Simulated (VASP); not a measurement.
# Au (P6_3/mmc) in VASP: a series of runs

Au is run at these levels: PBE; tasks: electric field gradients.

Program: VASP 6.6.1. These are calculated values, not measurements. Logs are shortened: lines on timing, memory, paths and dates and some standing lists are left out, and cuts for length are marked.

### Step 1. The cell of the first run

Symmetry: P6_3/mmc, No. 194, hexagonal system. Conventional cell: a = 2.900 Å, b = 2.900 Å, c = 4.734 Å, α = 90.00°, β = 90.00°, γ = 120.00°. Within 3.8 Å of Au (site symmetry -6m2) lie 12 Au at 2.90 Å.

This isn't the form of Au at room conditions, which is fcc.

### Step 2. Electric field gradients, PBE (zz strain of -3 %)

Input file INCAR:

```
PREC = Accurate
ENCUT = 400
EDIFF = 1E-8
ISMEAR = -1
SIGMA = 0.03
LREAL = F
LASPH = T
NELM = 120
ALGO = Normal
ISIF = 2
LWAVE = F
LCHARG = F
GGA = PE
LEFG = T
NBANDS = 18
GGA_COMPAT = F
```

Input file KPOINTS:

```
regular mesh
0
Gamma
  14 14 8
```

Input file POSCAR:

```
Au
1.0
    2.8999984104      0.0000000000      0.0000000000
   -1.4499992052      2.5114722944      0.0000000000
    0.0000000000      0.0000000000      4.7336000000
Au
2
Direct
    0.3333333333      0.6666666667      0.7500000000
    0.6666666667      0.3333333333      0.2500000000
```

Potentials or basis: VASP PAW PBE potentials, release 64 (Au).

Started as:

```bash
$ cat potpaw_PBE.64/Au/POTCAR > POTCAR
$ mpirun -np 1 vasp_std > vasp.out
```

OUTCAR:

```text
PREC = Accurate
   ENCUT = 400
   EDIFF = 1E-8
   ISMEAR = -1
   LREAL = F
   LASPH = T
   NELM = 120
   ISIF = 2
   GGA = PE

 ion  position               nearest neighbor table
   1  0.333  0.667  0.750-   2 2.90   2 2.90   2 2.90   2 2.90   2 2.90   2 2.90
   2  0.667  0.333  0.250-   1 2.90   1 2.90   1 2.90   1 2.90   1 2.90   1 2.90

  LATTYP: Found a hexagonal cell.
 ALAT       =     2.8999984104
 C/A-ratio  =     1.6322767568

  Lattice vectors:

 A1 = (   2.8999984104,   0.0000000000,   0.0000000000)
 A2 = (  -1.4499992052,   2.5114722944,   0.0000000000)
 A3 = (   0.0000000000,   0.0000000000,   4.7336000000)

Analysis of symmetry for initial positions (statically):
=====================================================================
 Subroutine PRICEL returns:
 Original cell was already a primitive cell.

 Routine SETGRP: Setting up the symmetry group for a
 hexagonal supercell.

 Subroutine GETGRP returns: Found 24 space group operations
 (whereof 12 operations were pure point group operations)
 out of a pool of 24 trial point group operations.

The static configuration has the point symmetry D_3d.
 The point group associated with its full space group is D_6h.

Analysis of symmetry for dynamics (positions and initial velocities):
=====================================================================
 Subroutine PRICEL returns:
 Original cell was already a primitive cell.

 Routine SETGRP: Setting up the symmetry group for a
 hexagonal supercell.

 Subroutine GETGRP returns: Found 24 space group operations
 (whereof 12 operations were pure point group operations)
 out of a pool of 24 trial point group operations.

The dynamic configuration has the point symmetry D_3d.
 The point group associated with its full space group is D_6h.

 Subroutine INISYM returns: Found 24 space group operations
 (whereof 12 operations are pure point group operations),
 and found     1 'primitive' translations

----------------------------------------------------------------------------------------

                                     Primitive cell

  volume of cell :      34.4761

  direct lattice vectors                    reciprocal lattice vectors
     2.899998410  0.000000000  0.000000000     0.344827775  0.199086409  0.000000000
    -1.449999205  2.511472294  0.000000000     0.000000000  0.398172818  0.000000000
     0.000000000  0.000000000  4.733600000     0.000000000  0.000000000  0.211255704

  length of vectors
     2.899998410  2.899998410  4.733600000     0.398172818  0.398172818  0.211255704

  position of ions in fractional coordinates (direct lattice)
     0.333333333  0.666666667  0.750000000
     0.666666667  0.333333333  0.250000000

  ion indices of the primitive-cell ions
   primitive index   ion index
                 1           1
                 2           2

----------------------------------------------------------------------------------------

 KPOINTS: regular mesh

Automatic generation of k-mesh.
 Grid dimensions read from file:
 generate k-points for:   14   14    8

 Generating k-lattice:

  Cartesian coordinates                     Fractional coordinates (reciprocal lattice)
     0.024630555  0.014220458  0.000000000     0.071428571  0.000000000  0.000000000
     0.000000000  0.028440916  0.000000000     0.000000000  0.071428571  0.000000000
     0.000000000  0.000000000  0.026406963     0.000000000  0.000000000  0.125000000

  Length of vectors
     0.028440916  0.028440916  0.026406963

  Shift w.r.t. Gamma in fractional coordinates (k-lattice)
     0.000000000  0.000000000  0.000000000

 Subroutine IBZKPT returns following result:
 ===========================================

 Found    120 irreducible k-points:

 Following reciprocal coordinates:
            Coordinates               Weight
  0.000000  0.000000  0.000000      1.000000
  0.071429  0.000000  0.000000      6.000000
  0.142857  0.000000  0.000000      6.000000
  0.214286  0.000000  0.000000      6.000000
  0.285714 -0.000000  0.000000      6.000000
  0.357143  0.000000  0.000000      6.000000
[... 16 lines left out ...]
  0.285714  0.285714  0.000000      6.000000
  0.357143  0.285714  0.000000      6.000000
 [... further k-points ...]
   k-points           NKPTS =    120   k-points in BZ     NKDIM =    120   number of bands    NBANDS=     18
   number of dos      NEDOS =    301   number of ions     NIONS =      2
   total plane-waves  NPLWV =  12800
   dimension x,y,z NGX =    20 NGY =   20 NGZ =   32
   dimension x,y,z NGXF=    40 NGYF=   40 NGZF=   64
   ions per type =               2
   NGX,Y,Z   is equivalent  to a cutoff of  11.47, 11.47, 11.24 a.u.
   NGXF,Y,Z  is equivalent  to a cutoff of  22.93, 22.93, 22.48 a.u.
 SYSTEM =  unknown system
   PREC   = accura    normal or accurate (medium, high low for compatibility)
   ISTART =      0    job   : 0-new  1-cont  2-samecut
   ICHARG =      2    charge: 1-file 2-atom 10-const
   ISPIN  =      1    spin polarized calculation?
   LNONCOLLINEAR =      F non collinear calculations
   LSORBIT =      F    spin-orbit coupling
   LASPH  =      T    aspherical Exc in radial PAW
   ENCUT  =  400.0 eV  29.40 Ry    5.42 a.u.   4.73  4.73  7.72*2*pi/ulx,y,z
   NELM   =    120;   NELMIN=  2; NELMDL= -5     # of ELM steps
   EDIFF  = 0.1E-07   stopping-criterion for ELM
   LREAL  =      F    real-space projection
   EDIFFG = 0.1E-06   stopping-criterion for IOM
   NSW    =      0    number of steps for IOM
   IBRION =     -1    ionic relax: 0-MD 1-quasi-New 2-CG
   NFREE  =      0    steps in history (QN), initial steepest desc. (CG)
   ISIF   =      2    stress and relaxation
   ISYM   =      2    0-nonsym 1-usesym 2-fastsym
   POTIM  = 0.5000    time-step for ionic-motion
   TEBEG  =    0.0;   TEEND  =   0.0 temperature during run
   PSTRESS=    0.0 pullay stress
   NELECT =      22.0000    total number of electrons
   NUPDOWN=      -1.0000    fix difference up-down
   EMIN   =  10.00;   EMAX   =-10.00  energy-range for DOS
   EFERMI =   0.00;   METHOD = LEGACY
   ISMEAR =    -1;   SIGMA  =   0.03  broadening in eV -4-tet -1-fermi 0-gaus
   EFERMI_NEDOS =   21; number of points for ismear=-14 and -15
   IALGO  =     38    algorithm
   IMIX   =      4    mixing-type and parameters
     AMIX     =   0.40;   BMIX     =  1.00
     AMIX_MAG =   1.60;   BMIX_MAG =  1.00
  volume/ion in A,a.u.               =      17.24       116.33
  Fermi-wavevector in a.u.,A,eV,Ry     =   1.409429  2.663434 27.027833  1.986490
  Thomas-Fermi vector in A             =   2.531486
   LORBIT       =      0    0 simple, 1 ext, 2 COOP (PROOUT), +10 PAW based schemes
   GGA     = PE    functional components
   LHFCALC =     F    Hartree Fock is set to
   AEXX    =    0.0000 exact exchange contribution
   IVDW    =     0    specifies the selected vdW correction
   LEPSILON=     F    determine dielectric tensor
   LRPA    =     F    only Hartree local field effects (RPA)
 non-spin polarized calculation
  energy-cutoff  :      400.00
  volume of cell :       34.48
 maximum number of plane-waves:       646
 NGX is ok and might be reduce to    20

 number of electron      22.0000000 magnetization

 Free energy of the ion-electron system (eV)
  ---------------------------------------------------
  ext. energy  EPLUGINS =         0.00000000
  ---------------------------------------------------
  free energy    TOTEN  =        -6.38748688 eV

  energy without entropy =       -6.38399393  energy(sigma->0) =       -6.38574041

 E-fermi :   9.1956     XC(G=0): -12.6478

 val. band max:        9.1931589853   @ k =   0.5000   0.0000   0.3750
 cond. band min:       9.1982848225   @ k =   0.2857   0.2143   0.2500
 fundamental gap:      0.0051258372
 Fermi energy:         9.1956457688

 k-point     1 :       0.0000    0.0000    0.0000
  band No.  band energies     occupation
      1      -0.4512      2.00000
      2       2.0715      2.00000
      3       4.6439      2.00000
      4       4.7654      2.00000
      5       4.7654      2.00000
      6       5.1067      2.00000
[... 10 lines left out ...]
     17      27.2520      0.00000
     18      27.2520      0.00000

 k-point     2 :       0.0714    0.0000    0.0000
  band No.  band energies     occupation
      1      -0.2950      2.00000
      2       2.1957      2.00000
      3       4.5068      2.00000
      4       4.8683      2.00000
      5       4.8901      2.00000
      6       5.0563      2.00000
[... 10 lines left out ...]
     17      26.4188      0.00000
     18      26.8945      0.00000
[... 442 lines left out ...]
 k-point    24 :       0.3571    0.2857    0.0000
  band No.  band energies     occupation
      1       3.1058      2.00000
      2       3.5528      2.00000
      3       3.6176      2.00000
      4       4.2962      2.00000
      5       4.5496      2.00000
      6       4.7080      2.00000
[... 10 lines left out ...]
     17      20.3732      0.00000
     18      20.6507      0.00000

 [... further k-points ...]
[... 5 lines left out ...]
  --------------------------------------------------------------------------------------
  -------------------------------------------------------------------------------------
  Total        1.2880034      1.2880034      1.7144613      0.0000000      0.0000000      0.0000000
  in kB       59.8563013     59.8563013     79.6747245      0.0000000      0.0000000      0.0000000
  external PRESSURE =      66.4624424 kB  Pullay stress =       0.0000000 kB

 VOLUME and BASIS-vectors are now :
 -----------------------------------------------------------------------------
  energy-cutoff  :      400.00
  volume of cell :       34.48
      direct lattice vectors                 reciprocal lattice vectors
     2.899998410  0.000000000  0.000000000     0.344827775  0.199086409  0.000000000
    -1.449999205  2.511472294  0.000000000     0.000000000  0.398172818  0.000000000
     0.000000000  0.000000000  4.733600000     0.000000000  0.000000000  0.211255704

 POSITION                                       TOTAL-FORCE (eV/Angst)
 -----------------------------------------------------------------------------------
     -0.00000      1.67431      3.55020         0.000000     -0.000000      0.000000
      1.45000      0.83716      1.18340        -0.000000      0.000000      0.000000
 -----------------------------------------------------------------------------------
    total drift:                               -0.000000      0.000000     -0.000000

  FREE ENERGIE OF THE ION-ELECTRON SYSTEM (eV)
  ---------------------------------------------------
  free  energy   TOTEN  =        -6.3874868775 eV

  energy  without entropy=       -6.3839939328  energy(sigma->0) =       -6.38574041

 Electric field gradients (V/A^2)
---------------------------------------------------------------------
 ion       V_xx      V_yy      V_zz      V_xy      V_xz      V_yz
---------------------------------------------------------------------
   1       1.136     1.136    -2.272    -0.000     0.000    -0.000
   2       1.136     1.136    -2.272    -0.000    -0.000     0.000
---------------------------------------------------------------------

 Electric field gradients after diagonalization (V/A^2)
 (convention: |V_zz| > |V_xx| > |V_yy|)
----------------------------------------------------------------------
 ion       V_xx      V_yy      V_zz     asymmetry (V_yy - V_xx)/ V_zz
----------------------------------------------------------------------
   1       1.136     1.135    -2.272       0.000
   2       1.136     1.135    -2.272       0.000
----------------------------------------------------------------------

           NMR quadrupolar parameters

 Cq : quadrupolar parameter    Cq=e*Q*V_zz/h
 eta: asymmetry parameters     (V_yy - V_xx)/ V_zz
 Q  : nuclear electric quadrupole moment in mb (millibarn)
----------------------------------------------------------------------
 ion       Cq(MHz)       eta       Q (mb)
----------------------------------------------------------------------
   1      -0.005       0.000       1.000
   2      -0.005       0.000       1.000
----------------------------------------------------------------------
```

It took 33 s on 1 thread of Intel Xeon 8259CL, shared host; peak memory 0.16 GiB.

Results:

- Free energy: -6.3875 eV
- Pressure: 6.6 GPa
- Band gap on the k mesh: zero (bands 11 and 12 overlap by 6.43 eV)
- Largest electric field gradient by atom: Au -2.3 V/Å²

Levels at points of the mesh, in eV from the Fermi level:
```
           k point  band 9  band 10  band 11  band 12  band 13  band 14
(0.00, 0.00, 0.00)   -3.59    -2.10    -2.10    -0.81     3.07    14.51
(0.50, 0.00, 0.00)   -1.80    -1.68     0.36     1.49     6.01     7.50
(0.00, 0.00, 0.50)   -2.56    -2.56    -2.56    -2.56    11.28    11.28
(0.50, 0.00, 0.50)   -1.77    -1.77     0.53     0.53     3.93     3.93
```

Electric field gradients, principal values (V/Å²):
```
atom  least  middle  greatest (by size)
1 Au  1.135   1.136              -2.272
2 Au  1.135   1.136              -2.272
```

Caveat: the cell differs from its parent crystal (zz strain of -3 %); the cell stands under pressure; without QUAD_EFG the Cq values of the log hold for a quadrupole moment of 1 mb, not for the nuclei; spin-orbit coupling is left out, which moves the levels of the heavy elements.

(Part 1 of 2 ends here.)
